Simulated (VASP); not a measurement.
Input of a VASP 6.6.1 run:

The input INCAR:

```
SYSTEM = Ge
  PREC = Accurate
  ENCUT = 500
  EDIFF = 1E-6
  ISMEAR = 0
  SIGMA = 0.1
  LREAL = .False.
  LASPH = .True.
  NELM = 120
  ALGO = Normal
  ISIF = 2
  LWAVE = .False.
  LCHARG = .True.
  GGA = PE
  LELF = .True.
  LVHAR = .True.
  NBANDS = 21
  GGA_COMPAT = .False.
```

File KPOINTS:

```
regular mesh
0
Gamma
  6 6 6
  0 0 0
```

Contents of POSCAR:

```
Ge
1.0
    0.0000000000      2.8374271100      2.8374271100
    2.8374271100      0.0000000000      2.8374271100
    2.8374271100      2.8374271100      0.0000000000
Ge
2
Direct
    0.0000000000      0.0000000000      0.0000000000
    0.2500000000      0.2500000000      0.2500000000
```

Potentials or basis: VASP PAW PBE potentials, release 64 (Ge_d).

Launch:

```sh
$ cat potpaw_PBE.64/Ge_d/POTCAR > POTCAR
$ mpirun -np 1 vasp_std > vasp.out
```

Question: What does it give for the pressure?

Answer: 2.9 GPa.

Question: What does it give for the band gap on the k mesh?

Answer: Zero (filled and empty bands touch).

Caveat: semilocal functionals underestimate gaps, and a narrow one can read as zero.

Run time: the PBE single point behind this (2 atoms in its input) took 18 s of wall time on one MPI rank of Intel Xeon (Emerald Rapids). The host was shared with other jobs, which can slow a run.
